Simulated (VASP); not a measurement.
# GaSb (Imm2) in VASP: a series of runs

Runs on GaSb. Level: LDA. Tasks: single point.

Everything below comes from runs of VASP 6.6.1. Logs are shortened: lines on timing, memory, paths and dates and some standing lists are left out, and cuts for length are marked.

### Step 1. The cell of the first run

The structure is orthorhombic, space group Imm2 (No. 44). Conventional cell: a = 4.267 Å, b = 4.320 Å, c = 6.034 Å, α = 90.00°, β = 90.00°, γ = 90.00°. Within 3.5 Å of Ga (site symmetry mm2) lie 4 Sb at 2.62 to 2.63 Å. Sb (site symmetry mm2) has 4 Ga at 2.62 to 2.63 Å within 3.5 Å.

### Step 2. Single point, LDA (strained cell)

The input, INCAR:

```
PREC     = Accurate       # precision mode
ENCUT    = 500            # plane-wave cutoff, eV
EDIFF    = 1E-6           # SCF threshold, eV
ISMEAR   = 0              # smearing method
SIGMA    = 0.1            # smearing width, eV
LREAL    = F              # projectors in reciprocal space
LASPH    = T              # aspherical terms in the spheres
NELM     = 120            # most SCF steps
ALGO     = Normal         # electronic algorithm
ISIF     = 2              # what is computed and relaxed
LWAVE    = F              # write WAVECAR
LCHARG   = T              # write CHGCAR
GGA      = CA             # functional
LELF     = T              # ELF
LVHAR    = T            
NBANDS   = 16             # bands
GGA_COMPAT= F
```

The input, KPOINTS:

```
Automatic mesh
0
Gamma
  10 10 10
```

The input, POSCAR:

```
GaSb
1.0
    0.0189038098      3.0359518547      3.0170480449
    3.0359518547      0.0189038098      3.0170480449
    3.0548556645      3.0548556645      0.0000000000
Ga Sb
1 1
Direct
    0.0009258821      0.0009258821     -0.0009258821
    0.2490741179      0.2490741179      0.2509258821
```

Potentials or basis: VASP PAW LDA potentials, release 64 (Ga_d, Sb).

On the command line:

```
$ cat potpaw_LDA.64/Ga_d/POTCAR potpaw_LDA.64/Sb/POTCAR > POTCAR
$ mpirun -np 1 vasp_std > vasp.out
```

OUTCAR:

```text
PREC = Accurate
   ENCUT = 500
   EDIFF = 1E-6
   ISMEAR = 0
   LREAL = F
   LASPH = T
   NELM = 120
   ISIF = 2
   GGA = CA

 ion  position               nearest neighbor table
   1  0.001  0.001  0.999-   2 2.62   2 2.62   2 2.63   2 2.63
   2  0.249  0.249  0.251-   1 2.62   1 2.62   1 2.63   1 2.63

  LATTYP: Found a body centered orthorhombic cell.
 ALAT       =     4.2667502634
 B/A-ratio  =     1.0125313283
 C/A-ratio  =     1.4142135624

  Lattice vectors:

 A1 = (   3.0359518547,   0.0189038098,  -3.0170480449)
 A2 = (  -3.0359518547,  -0.0189038098,  -3.0170480449)
 A3 = (   0.0189038098,   3.0359518547,   3.0170480449)

Analysis of symmetry for initial positions (statically):
=====================================================================
 Subroutine PRICEL returns:
 Original cell was already a primitive cell.

 Routine SETGRP: Setting up the symmetry group for a
 body centered orthorhombic supercell.

 Subroutine GETGRP returns: Found  4 space group operations
 (whereof  4 operations were pure point group operations)
 out of a pool of  8 trial point group operations.

The static configuration has the point symmetry C_2v.

Analysis of symmetry for dynamics (positions and initial velocities):
=====================================================================
 Subroutine PRICEL returns:
 Original cell was already a primitive cell.

 Routine SETGRP: Setting up the symmetry group for a
 body centered orthorhombic supercell.

 Subroutine GETGRP returns: Found  4 space group operations
 (whereof  4 operations were pure point group operations)
 out of a pool of  8 trial point group operations.

The dynamic configuration has the point symmetry C_2v.

 Subroutine INISYM returns: Found  4 space group operations
 (whereof  4 operations are pure point group operations),
 and found     1 'primitive' translations

----------------------------------------------------------------------------------------

                                     Primitive cell

  volume of cell :      55.6141

  direct lattice vectors                    reciprocal lattice vectors
     0.018903810  3.035951855  3.017048045    -0.165724905  0.165724905  0.165724905
     3.035951855  0.018903810  3.017048045     0.165724905 -0.165724905  0.165724905
     3.054855664  3.054855664  0.000000000     0.163673854  0.163673854 -0.165724905

  length of vectors
     4.280179894  4.280179894  4.320218312     0.287043955  0.287043955  0.284680532

  position of ions in fractional coordinates (direct lattice)
     0.000925882  0.000925882  0.999074118
[... 68 lines left out ...]
 SYSTEM =  unknown system
   PREC   = accura    normal or accurate (medium, high low for compatibility)
   ISTART =      0    job   : 0-new  1-cont  2-samecut
   ICHARG =      2    charge: 1-file 2-atom 10-const
   ISPIN  =      1    spin polarized calculation?
   LNONCOLLINEAR =      F non collinear calculations
   LSORBIT =      F    spin-orbit coupling
   LASPH  =      T    aspherical Exc in radial PAW
   ENCUT  =  500.0 eV  36.75 Ry    6.06 a.u.   7.80  7.80  7.88*2*pi/ulx,y,z
   NELM   =    120;   NELMIN=  2; NELMDL= -5     # of ELM steps
   EDIFF  = 0.1E-05   stopping-criterion for ELM
   LREAL  =      F    real-space projection
[... 7 lines left out ...]
   TEBEG  =    0.0;   TEEND  =   0.0 temperature during run
   PSTRESS=    0.0 pullay stress
   NELECT =      18.0000    total number of electrons
   NUPDOWN=      -1.0000    fix difference up-down
   EMIN   =  10.00;   EMAX   =-10.00  energy-range for DOS
   EFERMI =   0.00;   METHOD = LEGACY
   ISMEAR =     0;   SIGMA  =   0.10  broadening in eV -4-tet -1-fermi 0-gaus
   EFERMI_NEDOS =   21; number of points for ismear=-14 and -15
   IALGO  =     38    algorithm
   IMIX   =      4    mixing-type and parameters
     AMIX     =   0.40;   BMIX     =  1.00
     AMIX_MAG =   1.60;   BMIX_MAG =  1.00
  volume/ion in A,a.u.               =      27.81       187.65
  Fermi-wavevector in a.u.,A,eV,Ry     =   1.124011  2.124073 17.189615  1.263401
  Thomas-Fermi vector in A             =   2.260681
   LORBIT       =      0    0 simple, 1 ext, 2 COOP (PROOUT), +10 PAW based schemes
   GGA     = CA    functional components
   LHFCALC =     F    Hartree Fock is set to
   AEXX    =    0.0000 exact exchange contribution
   IVDW    =     0    specifies the selected vdW correction
   LEPSILON=     F    determine dielectric tensor
   LRPA    =     F    only Hartree local field effects (RPA)
 non-spin polarized calculation
 Gauss-broadening in eV      SIGMA  =   0.10
  energy-cutoff  :      500.00
  volume of cell :       55.61
 maximum number of plane-waves:      1425
   NGX = 15   NGY = 15   NGZ = 15

 number of electron      17.9999990 magnetization

 Free energy of the ion-electron system (eV)
  ---------------------------------------------------
  ext. energy  EPLUGINS =         0.00000000
  ---------------------------------------------------
  free energy    TOTEN  =        -8.67100677 eV

  energy without entropy =       -8.67086022  energy(sigma->0) =       -8.67093349

 E-fermi :   5.0639     XC(G=0):  -9.5222

 val. band max:        5.0200369801   @ k =   0.0000   0.0000   0.0000
 cond. band min:       5.0741328381   @ k =   0.0000   0.0000   0.0000
 fundamental gap:      0.0540958581
 Fermi energy:         5.0638906746

 k-point     1 :       0.0000    0.0000    0.0000
  band No.  band energies     occupation
      1     -10.2222      2.00000
      2     -10.2220      2.00000
      3     -10.2214      2.00000
      4     -10.1683      2.00000
      5     -10.1677      2.00000
      6      -6.7396      2.00000
[... 433 lines left out ...]
      3     -10.2009      2.00000
      4     -10.1780      2.00000
      5     -10.1646      2.00000
      6      -5.0586      2.00000
[... 8 lines left out ...]
     15      15.2825      0.00000
     16      15.4725      0.00000

 [... further k-points ...]
[... 5 lines left out ...]
  --------------------------------------------------------------------------------------
  -------------------------------------------------------------------------------------
  Total       -0.0658094     -0.0658094      0.0312785     -0.1787677      0.0000000      0.0000000
  in kB       -1.8958909     -1.8958909      0.9010967     -5.1500853      0.0000000      0.0000000
  external PRESSURE =      -0.9635617 kB  Pullay stress =       0.0000000 kB

 VOLUME and BASIS-vectors are now :
 -----------------------------------------------------------------------------
  energy-cutoff  :      500.00
  volume of cell :       55.61
      direct lattice vectors                 reciprocal lattice vectors
     0.018903810  3.035951855  3.017048045    -0.165724905  0.165724905  0.165724905
     3.035951855  0.018903810  3.017048045     0.165724905 -0.165724905  0.165724905
     3.054855664  3.054855664  0.000000000     0.163673854  0.163673854 -0.165724905

 POSITION                                       TOTAL-FORCE (eV/Angst)
 -----------------------------------------------------------------------------------
      3.05486      3.05486      0.00559         0.000000      0.000000      0.000999
      1.52743      1.52743      1.50294        -0.000000     -0.000000     -0.000999
 -----------------------------------------------------------------------------------
    total drift:                                0.000000      0.000000      0.000474

  FREE ENERGIE OF THE ION-ELECTRON SYSTEM (eV)
  ---------------------------------------------------
  free  energy   TOTEN  =        -8.6710067699 eV

  energy  without entropy=       -8.6708602196  energy(sigma->0) =       -8.67093349
```

OSZICAR:

```text
N       E                     dE             d eps       ncg     rms          rms(c)
DAV:   1     0.814538725458E+02    0.81454E+02   -0.84165E+03  5536   0.136E+03
DAV:   2    -0.238552294180E+01   -0.83839E+02   -0.80624E+02  6584   0.293E+02
DAV:   3    -0.868457598598E+01   -0.62991E+01   -0.62853E+01  6544   0.650E+01
DAV:   4    -0.879609490486E+01   -0.11152E+00   -0.11150E+00  6912   0.966E+00
DAV:   5    -0.879871218636E+01   -0.26173E-02   -0.26172E-02  6992   0.131E+00    0.341E+00
DAV:   6    -0.870785912261E+01    0.90853E-01   -0.72476E-02  8128   0.420E+00    0.198E+00
DAV:   7    -0.867118989044E+01    0.36669E-01   -0.50904E-02  6560   0.173E+00    0.295E-01
DAV:   8    -0.867093362747E+01    0.25626E-03   -0.47168E-03  6656   0.792E-01    0.104E-01
DAV:   9    -0.867101301487E+01   -0.79387E-04   -0.34443E-04  6920   0.157E-01    0.413E-02
DAV:  10    -0.867100482113E+01    0.81937E-05   -0.17979E-05  7064   0.354E-02    0.140E-02
DAV:  11    -0.867100680154E+01   -0.19804E-05   -0.43980E-06  6672   0.187E-02    0.562E-03
DAV:  12    -0.867100676989E+01    0.31649E-07   -0.20610E-07  3784   0.334E-03
   1 F= -.86710068E+01 E0= -.86709335E+01  d E =-.146550E-03
```

stdout:

```text
POSCAR found type information on POSCAR GaSb
 POSCAR found :  2 types and       2 ions
 scaLAPACK will be used
 LDA part: xc-table for (Slater(with rela. corr.)+CA(PZ))
 , standard interpolation
 POSCAR, INCAR and KPOINTS ok, starting setup
 FFT: planning ... GRIDC
 FFT: planning ... GRID_SOFT
 FFT: planning ... GRID
 WAVECAR not read
 entering main loop
```

It took 78 s on 1 thread of Intel Xeon 8259CL, shared host; peak memory 0.27 GiB.

Results:

```yaml
Free_energy: -8.6710 eV
Pressure: -0.1 GPa
Band_gap_on_the_k_mesh: 0.05 eV
```

Stress tensor (GPa, compression positive):
```
-0.19 -0.52  0.00
-0.52 -0.19  0.00
 0.00  0.00  0.09
```

Caveat: the cell differs from its parent crystal (strained cell); semilocal functionals underestimate gaps, and a narrow one can read as zero; spin-orbit coupling is left out, which moves the levels of the heavy elements. A k mesh can miss the band edges.

### Step 3. Single point, LDA (strained cell)

The input, INCAR:

```
  ALGO = Normal
  EDIFF = 1E-6
  ENCUT = 500
  GGA = CA
  GGA_COMPAT = F
  ISIF = 2
  ISMEAR = 0
  LASPH = T
  LCHARG = F
  LREAL = F
  LWAVE = F
  NBANDS = 16
  NELM = 120
  PREC = Accurate
  SIGMA = 0.1
```

The input, KPOINTS:

```
k-points
0
Gamma
  10 10 10
```

The input, POSCAR:

```
GaSb
1.0
    0.0175085688      3.0373470957      3.0151633197
    3.0373470957      0.0175085688      3.0151633197
    3.0548556645      3.0548556645      0.0000000000
Ga Sb
1 1
Direct
    0.0008587846      0.0008587846     -0.0008587846
    0.2491412154      0.2491412154      0.2508587846
```

Potentials or basis: VASP PAW LDA potentials, release 64 (Ga_d, Sb).

On the command line:

```
$ cat potpaw_LDA.64/Ga_d/POTCAR potpaw_LDA.64/Sb/POTCAR > POTCAR
$ mpirun -np 1 vasp_std > vasp.out
```

Wall time 72 s (1 thread of Intel Xeon 8259CL, shared host); peak memory 0.27 GiB.

The run converged. Its results:

| Property | Result |
| --- | --- |
| Free energy | -8.6711 eV |
| Pressure | -0.1 GPa |
| Band gap on the k mesh | 0.06 eV |

Stress tensor (GPa, compression positive):
```
-0.22 -0.48  0.00
-0.48 -0.22  0.00
 0.00  0.00  0.11
```

Levels at points of the mesh, in eV from the valence-band top:
| k point | band 6 | band 7 | band 8 | band 9 | band 10 | band 11 | band 12 | band 13 |
| --- | --- | --- | --- | --- | --- | --- | --- | --- |
| (0.00, 0.00, 0.00) | -11.75 | -0.09 | -0.02 | 0.00 | 0.06 | 2.67 | 2.70 | 2.77 |
| (0.50, 0.00, 0.00) | -10.03 | -6.57 | -1.31 | -1.21 | 0.27 | 3.63 | 3.70 | 6.23 |
| (0.50, 0.50, 0.00) | -9.17 | -6.99 | -2.80 | -2.68 | 0.71 | 1.07 | 8.70 | 8.76 |
| (0.00, 0.00, 0.50) | -10.08 | -6.59 | -1.22 | -1.19 | 0.38 | 3.70 | 3.71 | 6.29 |
| (0.50, 0.00, 0.50) | -9.20 | -7.03 | -2.70 | -2.69 | 0.79 | 1.09 | 8.71 | 8.72 |

Caveat: the cell differs from its parent crystal (strained cell); semilocal functionals underestimate gaps, and a narrow one can read as zero; spin-orbit coupling is left out, which moves the levels of the heavy elements. A k mesh can miss the band edges.
